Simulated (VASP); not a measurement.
Au, 1 atom in the cell. The structure is cubic, space group Fm-3m (No. 225). Conventional cell: a = 4.239 Å, b = 4.239 Å, c = 4.239 Å, α = 90.00°, β = 90.00°, γ = 90.00°. Au (site symmetry m-3m) has 12 Au at 3.00 Å within 3.9 Å. 

- Program: VASP 6.6.1
- Task: single point
- Functional: PBE
- Potentials or basis: VASP PAW PBE potentials, release 64 (Au)
- Cutoff: 520 eV
- k mesh: 45 × 45 × 45
- Occupations: fermi-dirac, width 0.0612256 eV
- Spin: no spin polarisation
- Dipole correction: no
- Further INCAR settings: ALGO = Normal; EDIFF = 1e-06; NBANDS = 12

Potentials or basis: VASP PAW PBE potentials, release 64 (Au).

Run with:

```bash
$ cat potpaw_PBE.64/Au/POTCAR > POTCAR
$ mpirun -np 1 vasp_std > vasp.out
```

Hardware: 1 thread of AMD EPYC 9R45 96-Core Processor (Zen 5) (shared host).

Task: Estimate the wall time of this run.

Result: Run time: 4 min on 1 thread of AMD EPYC 9R45 96-Core Processor (Zen 5), on a shared host, peak memory 0.55 GiB. Counts: scf iterations 11, k points 2300.
